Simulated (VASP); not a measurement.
The system is SrCa.

```
Sr Ca
1.0
     4.48648    0.00000    0.00000
     0.00000    4.48648    0.00000
     0.00000    0.00000    4.48648
Sr Ca
1 1
Cartesian
  2.2432 2.2432 2.2432
  0.0000 0.0000 0.0000
```

* Program: VASP 6.6.1
* Task: relaxation of cell and atoms
* Functional: PBE
* Potentials or basis: VASP PAW PBE potentials, release 64 (Sr_sv, Ca_sv)
* Cutoff: 600 eV
* k mesh: 10 × 10 × 10
* Occupations: gaussian, width 0.1 eV
* Spin: no spin polarisation

At the start: pressure 0.9 GPa; volume 45.15 Å³/atom.

Task: Where does the relaxation end?

Result: Over 3 steps the energy falls by 7.1 meV/atom and the volume is 47.98 Å³/atom (+6.3 %); space group Pm-3m (No. 221, to 0.1 Å) before and after.

The path:
```tsv
step	energy change (eV)	largest force (eV/Å)	pressure (GPa)	volume (Å³)
1	0.0000	0.0000	0.87	90.31
2	-0.0119	0.0000	0.32	93.55
3	-0.0141	0.0000	-0.02	95.95
```

Final structure:
```
Sr Ca
1.0
     4.57814    0.00000    0.00000
     0.00000    4.57814    0.00000
     0.00000    0.00000    4.57814
Sr Ca
1 1
Direct
  0.50000 0.50000 0.50000
  0.00000 0.00000 0.00000
```

Timing: the PBE cell relaxation behind this (2 atoms in its input) needed 1.8 min of wall time on one MPI rank of AMD EPYC 9R45 (Zen 5). The command was `mpirun -np 1 vasp_std > vasp.out`. The host was shared, so the time is rough.
